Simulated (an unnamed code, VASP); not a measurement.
FeCu: VASP beside the unnamed code

The input INCAR:

```
SYSTEM = FeCu
ALGO     = Normal         ! electronic algorithm
EDIFF    = 1E-7           ! SCF threshold, eV
ENCUT    = 520            ! plane-wave cutoff, eV
GGA      = PE             ! functional
ISIF     = 2              ! what is computed and relaxed
ISMEAR   = -1             ! smearing method
ISPIN    = 2              ! spin polarisation
LASPH    = .True.         ! aspherical terms in the spheres
LCHARG   = .True.         ! write CHGCAR
LELF     = .True.         ! ELF
LMAXMIX  = 4              ! l up to which the mixer works
LORBIT   = 11             ! projections on sites
LREAL    = .False.        ! projectors in reciprocal space
LVHAR    = .True.       
LWAVE    = .False.        ! write WAVECAR
MAGMOM   = 3 0            ! initial moments
NBANDS   = 20             ! bands
NELM     = 150            ! most SCF steps
PREC     = Accurate       ! precision mode
SIGMA    = 0.03           ! smearing width, eV
```

The input KPOINTS:

```
k-points
0
Gamma
  12 12 7
  0 0 0
```

Contents of POSCAR:

```
FeCu
1.0
    1.4846995862     -2.0521047390      0.0000000000
    1.4846995862      2.0521047390      0.0000000000
    0.0000000000      0.0000000000      4.2717144756
Fe Cu
1 1
Direct
    0.0000000000      0.0000000000      0.0000000000
    0.5000000000      0.5000000000      0.5000000000
```

Input for the unnamed code:

```yaml
crystal:
  lattice:
    - [1.4846995862, -2.052104739, 0.0]
    - [1.4846995862, 2.052104739, 0.0]
    - [0.0, 0.0, 4.2717144756]
  atoms:
    - { symbol: Fe, position: [0.0, 0.0, 0.0], spin: 3.0 }
    - { symbol: Cu, position: [0.5, 0.5, 0.5] }
magnetization:
  spin_polarized: true
kpoints:
  mp_grid: { grid: [12, 12, 7] }
scf:
  occupations: { method: fermi_dirac, width: 0.03 }
hamiltonian:
  xc: pbe
  pseudopotentials: { kind: paw }
output:
  forces: true
  stress: true
  eigenvalues: true
  populations: true
```

Change from the starting cell: volume scaled by 1.1, PAW files.

Alike in both runs: task single point; functional PBE; k mesh 12 × 12 × 7; occupations fermi-dirac, width 0.03 eV; collinear spin.

```csv
,VASP,unnamed code
version,VASP 6.6.1,unnamed code
potentials or method,"VASP PAW PBE potentials, release 64 (Fe, Cu)","PAW with the unnamed code's default frozen-core files, scalar-relativistic"
plane-wave cutoff (eV),520,420
valence electrons in the cell,19,35
```

```csv
,VASP,unnamed code,unnamed code less VASP
pressure (GPa),-10.2,-10.4,-0.21
"traceless stress, the component that is largest in VASP (GPa)",0.86,0.60,-0.256
net moment per atom (μB),1.37,1.38,+0.010
size of the moment on the site where the two differ most (μB),2.71,2.73,+0.021
```

Site moments also hang on the region over which each program counts them. VASP's potentials hold 19 valence electrons a cell and the unnamed code's 35, so a difference there can come from the potentials and not from the codes.

Cost of the runs:

|  | VASP | unnamed code |
| --- | --- | --- |
| wall time | not given | 21 s |
| run on | 1 core | 1 thread |
| processor | Intel Xeon (Emerald Rapids) | Arm Neoverse V1 |
| launch command | `mpirun -np 1 vasp_std > vasp.out` | `dft run input.yaml --threads 1 --pin off --max-ram 3072MiB --backend cpu --events-out ev --progress --plain --runs-dir out` |

Each run was timed once on a host shared with other jobs, which can slow it. A run may also have computed things that aren't shown. The unnamed code was a development build.
